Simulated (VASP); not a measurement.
Wanted: the native input for a VASP 6.6.1 run.

* Task: single point
* Functional: PBE
* Potentials or basis: VASP PAW PBE potentials, release 64 (B, C)
* Cutoff: 600 eV
* k mesh: 3 × 3 × 5
* Occupations: gaussian, width 0.2 eV
* Spin: no spin polarisation
* Dipole correction: no
* Further INCAR settings: ALGO = Normal; EDIFF = 1e-06; NBANDS = 26

The structure of BC7 lies in POSCAR:

```
BC7
1.0
    4.7578851094      0.0000000000      0.0000000000
    0.0000000000      3.7426312918      0.0000000000
    0.0000000000      0.0000000000      3.3454723694
B C
1 7
Direct
    0.0000000000      0.0000000000      0.4086256336
    0.0000000000      0.3055147337      0.7617280284
    0.0000000000      0.6944852663      0.7617280284
    0.5000000000      0.5000000000      1.0360419009
    0.7401723954      0.1848522057     -0.0009938729
    0.2598276046      0.8151477943     -0.0009938729
    0.2598276046      0.1848522057     -0.0009938729
    0.7401723954      0.8151477943     -0.0009938729
```

The cell was generated, and may not be a known phase.

One way to write it, as run:

INCAR

```
PREC = Accurate ; ENCUT = 600
EDIFF = 1E-6 ; ISMEAR = 0
SIGMA = 0.2 ; LREAL = F
LASPH = T ; NELM = 120
ALGO = Normal ; ISIF = 2
LWAVE = F ; LCHARG = F
GGA = PE ; NBANDS = 26
GGA_COMPAT = F
```

KPOINTS

```
regular mesh
0
Gamma
  3 3 5
```

Potentials or basis: VASP PAW PBE potentials, release 64 (B, C).

Launch:

```console
$ cat potpaw_PBE.64/B/POTCAR potpaw_PBE.64/C/POTCAR > POTCAR
$ mpirun -np 1 vasp_std > vasp.out
```

It gave:

```
Pressure               : -0.4 GPa
Largest force          : 0.086 eV/Å
Band gap on the k mesh : zero (an odd number of electrons rules out a gap without spin polarisation)
```

Caveat: the k points lie up to 0.56 Å⁻¹ apart, too coarse for converged energies and pressures of a metal; an odd number of electrons without spin polarisation forces a metal; a magnetic or distorted state may lie lower.

It took 24 s on 1 thread of Intel Xeon 8481C, on a shared host, peak memory 0.17 GiB.
